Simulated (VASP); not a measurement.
Here is a VASP 6.6.1 calculation.

POSCAR

```
SiS3
1.0
    6.1598270583      0.0000000000      0.0000000000
   -3.0799135291      5.3345667154      0.0000000000
    0.0000000000      0.0000000000      4.7686277575
Si S
2 6
Direct
    0.3333333333      0.6666666667      0.2500000000
    0.6666666667      0.3333333333      0.7500000000
    0.7912284031      0.5824568063      0.2500000000
    0.2087715969      0.7912284031      0.7500000000
    0.4175431937      0.2087715969      0.2500000000
    0.2087715969      0.4175431937      0.7500000000
    0.7912284031      0.2087715969      0.2500000000
    0.5824568063      0.7912284031      0.7500000000
```

The input INCAR.step1:

```
SYSTEM = SiS3
  PREC = Accurate
  ENCUT = 520
  ISMEAR = 0
  SIGMA = 0.1
  LREAL = .FALSE.
  LASPH = .TRUE.
  NELM = 60
  NBANDS = 32
  GGA = PE
  ALGO = Normal
  EDIFF = 1E-4
  LWAVE = .TRUE.
  LCHARG = .FALSE.
```

Contents of INCAR.step2:

```
SYSTEM = SiS3
  PREC = Accurate
  ENCUT = 520
  EDIFF = 1E-6
  ISMEAR = 0
  SIGMA = 0.1
  LREAL = .FALSE.
  LASPH = .TRUE.
  NELM = 60
  ALGO = Normal
  ISIF = 2
  LWAVE = .FALSE.
  LCHARG = .FALSE.
  METAGGA = R2SCAN
  LMIXTAU = .TRUE.
  NBANDS = 32
  ISTART = 1
```

Contents of KPOINTS:

```
Automatic mesh
0
G
  6 6 8
  0 0 0
```

Potentials or basis: VASP PAW PBE potentials, release 64 (Si, S).

Command:

```console
$ cat potpaw_PBE.64/Si/POTCAR potpaw_PBE.64/S/POTCAR > POTCAR
$ cp INCAR.step1 INCAR
$ mpirun -np 1 vasp_std > vasp.out
$ cp INCAR.step2 INCAR
$ mpirun -np 1 vasp_std > vasp.out
```

Question: What does it give for the pressure?

Answer: -0.3 GPa.

Question: What does it give for the band gap on the k mesh?

Answer: Zero (bands 22 and 23 overlap by 1.54 eV).

Stress tensor (GPa, compression positive):
```
-0.40  0.00  0.00
 0.00 -0.40  0.00
 0.00  0.00 -0.09
```

Caveat: the PAW data sets were made with another functional, which shifts forces and pressure a little.

Run time: the r2SCAN single point behind this (8 atoms in its input) took 7 min of wall time on one MPI rank of Intel Xeon 6975P-C (Granite Rapids). The host was shared with other jobs.
